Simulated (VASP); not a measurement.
Crystal: Pb.

```
Pb
1.0
     0.00000    3.43900    3.43900
     3.43900    0.00000    3.43900
     3.43900    3.43900    0.00000
Pb
2
Direct
  0.25000 0.25000 0.25000
  0.00000 0.00000 0.00000
```

This isn't the form of Pb at room conditions, which is fcc.

- Program: VASP 6.6.1
- Task: relaxation of cell and atoms
- Functional: HF
- Potentials or basis: VASP PAW PBE potentials, release 64 (Pb_d)
- Cutoff: 600 eV
- k mesh: 4 × 4 × 4
- Occupations: fermi-dirac, width 0.05 eV
- Spin: no spin polarisation

At the start: pressure 1.4 GPa; volume 40.67 Å³/atom.

Q: How do energy, volume and symmetry change on relaxing?

A: Over 4 steps the energy falls by 6.9 meV/atom and the volume is 42.25 Å³/atom (+3.9 %); space group Fd-3m (No. 227, to 0.1 Å) before and after.

The path:
| step | energy change (eV) | largest force (eV/Å) | pressure (GPa) | volume (Å³) |
| --- | --- | --- | --- | --- |
| 1 | 0.0000 | 0.0000 | 1.40 | 81.34 |
| 2 | -0.0126 | 0.0000 | -0.30 | 85.60 |
| 3 | -0.0137 | 0.0000 | -0.07 | 84.65 |
| 4 | -0.0137 | 0.0000 | 0.03 | 84.49 |

Final structure:
```
Pb
1.0
     0.00000    3.48279    3.48279
     3.48279    0.00000    3.48279
     3.48279    3.48279    0.00000
Pb
2
Cartesian
  1.7414 1.7414 1.7414
  0.0000 0.0000 0.0000
```

Caveat: the k points lie up to 0.39 Å⁻¹ apart in the final cell, too coarse for converged energies and pressures of a metal; the PAW data sets were made with another functional, which shifts forces and pressure a little.

Timing: the HF cell relaxation behind this (2 atoms in its input) took 92 min on one MPI rank of AMD EPYC 9R45 (Zen 5). The command was `mpirun -np 1 vasp_std > vasp.out`. The host was shared with other jobs, which can slow a run.
